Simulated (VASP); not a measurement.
Be17Se16 (a cell with a defect): relaxation of the atoms with PBEsol

Be17Se16 (a cell with a defect):

```
Be Se
1.0
    -5.12872   -5.12872   -5.12872
    -5.12872    5.12872    5.12872
     5.12872    5.12872   -5.12872
Be Se
17 16
Direct
  0.75000 0.00000 0.25000
  0.50000 0.00000 0.50000
  0.25000 0.00000 0.75000
  0.75000 0.50000 0.75000
  0.75000 0.25000 0.00000
  0.50000 0.25000 0.25000
  0.25000 0.25000 0.50000
  0.00000 0.25000 0.75000
  0.00000 0.00000 0.00000
  0.75000 0.75000 0.50000
  0.50000 0.75000 0.75000
  0.50000 0.50000 0.00000
  0.25000 0.50000 0.25000
  0.00000 0.50000 0.50000
  0.25000 0.75000 0.00000
  0.00000 0.75000 0.25000
  0.25000 0.00000 0.00000
  0.50000 0.00000 0.25000
  0.25000 0.00000 0.50000
  0.00000 0.00000 0.75000
  0.50000 0.50000 0.75000
  0.50000 0.25000 0.00000
  0.25000 0.25000 0.25000
  0.00000 0.25000 0.50000
  0.75000 0.25000 0.75000
  0.75000 0.00000 0.00000
  0.50000 0.75000 0.50000
  0.25000 0.75000 0.75000
  0.25000 0.50000 0.00000
  0.00000 0.50000 0.25000
  0.75000 0.50000 0.50000
  0.00000 0.75000 0.00000
  0.75000 0.75000 0.25000
```

This cell differs from its parent crystal: with an interstitial atom.

| Quantity | Value |
| --- | --- |
| Program | VASP 6.6.1 |
| Task | relaxation of the atoms |
| Functional | PBEsol |
| Potentials or basis | VASP PAW PBE potentials, release 64 (Be, Se) |
| Cutoff | 520 eV |
| k mesh | 2 × 2 × 2, shifted |
| Occupations | gaussian, width 0.01 eV |
| Spin | no spin polarisation |
| Dipole correction | no |
| Further INCAR settings | LREAL = Auto; ALGO = Normal; EDIFF = 1e-07; IBRION = 2; EDIFFG = -0.025; NSW = 65 |

* Energy gained by relaxing: 3.0 meV/atom
* Ionic steps: 5
* Pressure after relaxing: 1.4 GPa
* Largest force after relaxing: 0.024 eV/Å
* Band gap on the k mesh: 0.78 eV

Forces on the atoms (eV/Å):
```
Be  -0.009 -0.009 -0.020
Be   0.009  0.009 -0.020
Be   0.002  0.002 -0.002
Be   0.020 -0.009  0.009
Be  -0.020 -0.009 -0.009
Be   0.002 -0.002  0.002
Be   0.009  0.020 -0.009
Be  -0.009  0.009  0.020
Be  -0.002 -0.002 -0.002
Be   0.009 -0.009  0.020
Be  -0.009 -0.020 -0.009
Be  -0.020  0.009  0.009
Be  -0.009  0.020  0.009
Be   0.009 -0.020  0.009
Be  -0.002  0.002  0.002
Be   0.020  0.009 -0.009
Be   0.000  0.000  0.000
Se   0.000  0.000  0.016
Se  -0.008 -0.008  0.008
Se   0.000  0.000 -0.016
Se   0.000  0.000  0.000
Se   0.016  0.000  0.000
Se   0.000 -0.016  0.000
Se   0.000  0.000  0.000
Se   0.000  0.000  0.000
Se   0.008  0.008  0.008
Se   0.000  0.000  0.000
Se   0.000  0.016  0.000
Se   0.008 -0.008 -0.008
Se   0.000  0.000  0.000
Se  -0.008  0.008 -0.008
Se  -0.016  0.000  0.000
Se   0.000  0.000  0.000
```

The path:
```csv
step,energy change (eV),largest force (eV/Å),pressure (GPa)
1,0.0000,0.3921,1.40
2,-0.0581,0.2016,1.37
3,-0.0903,0.1417,1.37
4,-0.0907,0.1457,1.38
5,-0.1006,0.0238,1.37
```

Final structure:
```yaml
crystal:
  lattice:
    - [-5.12872, -5.12872, -5.12872]
    - [-5.12872, 5.12872, 5.12872]
    - [5.12872, 5.12872, -5.12872]
  atoms:
    - { symbol: Be, position: [0.75303, 0.00000, 0.25227] }
    - { symbol: Be, position: [0.50227, 0.00000, 0.50303] }
    - { symbol: Be, position: [0.25000, 0.00000, 0.74677] }
    - { symbol: Be, position: [0.74697, 0.49697, 0.74924] }
    - { symbol: Be, position: [0.75303, 0.25227, 0.00000] }
    - { symbol: Be, position: [0.50323, 0.25323, 0.25323] }
    - { symbol: Be, position: [0.25000, 0.25227, 0.50303] }
    - { symbol: Be, position: [0.99773, 0.25076, 0.74773] }
    - { symbol: Be, position: [0.99677, 0.00000, 0.00000] }
    - { symbol: Be, position: [0.74697, 0.74924, 0.49697] }
    - { symbol: Be, position: [0.50076, 0.74773, 0.74773] }
    - { symbol: Be, position: [0.50227, 0.50303, 0.00000] }
    - { symbol: Be, position: [0.25000, 0.50303, 0.25227] }
    - { symbol: Be, position: [0.99924, 0.49697, 0.49697] }
    - { symbol: Be, position: [0.25000, 0.74677, 0.00000] }
    - { symbol: Be, position: [0.99773, 0.74773, 0.25076] }
    - { symbol: Be, position: [0.25000, 0.00000, 0.00000] }
    - { symbol: Se, position: [0.50466, 0.00000, 0.25466] }
    - { symbol: Se, position: [0.25000, 0.00000, 0.49786] }
    - { symbol: Se, position: [0.99534, 0.00000, 0.74534] }
    - { symbol: Se, position: [0.50000, 0.50000, 0.75000] }
    - { symbol: Se, position: [0.50466, 0.25466, 0.00000] }
    - { symbol: Se, position: [0.25000, 0.25466, 0.25466] }
    - { symbol: Se, position: [0.00000, 0.25000, 0.50000] }
    - { symbol: Se, position: [0.75000, 0.25000, 0.75000] }
    - { symbol: Se, position: [0.74786, 0.00000, 0.00000] }
    - { symbol: Se, position: [0.50000, 0.75000, 0.50000] }
    - { symbol: Se, position: [0.25000, 0.74534, 0.74534] }
    - { symbol: Se, position: [0.25000, 0.49786, 0.00000] }
    - { symbol: Se, position: [0.00000, 0.50000, 0.25000] }
    - { symbol: Se, position: [0.75214, 0.50214, 0.50214] }
    - { symbol: Se, position: [0.99534, 0.74534, 0.00000] }
    - { symbol: Se, position: [0.75000, 0.75000, 0.25000] }
```

Levels at points of the mesh, in eV from the valence-band top:
| k point | band 62 | band 63 | band 64 | band 65 | band 66 | band 67 | band 68 | band 69 |
| --- | --- | --- | --- | --- | --- | --- | --- | --- |
| (0.25, 0.25, 0.25) | -3.00 | -3.00 | -3.00 | 0.00 | 0.78 | 0.78 | 0.78 | 1.51 |

It took 3.6 min on 4 MPI ranks on Intel(R) Xeon(R) Platinum 8559C (Emerald Rapids) (shared host), peak memory 0.49 GiB a rank.

Caveat: the cell differs from its parent crystal (with an interstitial atom); the PAW data sets were made with another functional, which shifts forces and pressure a little.
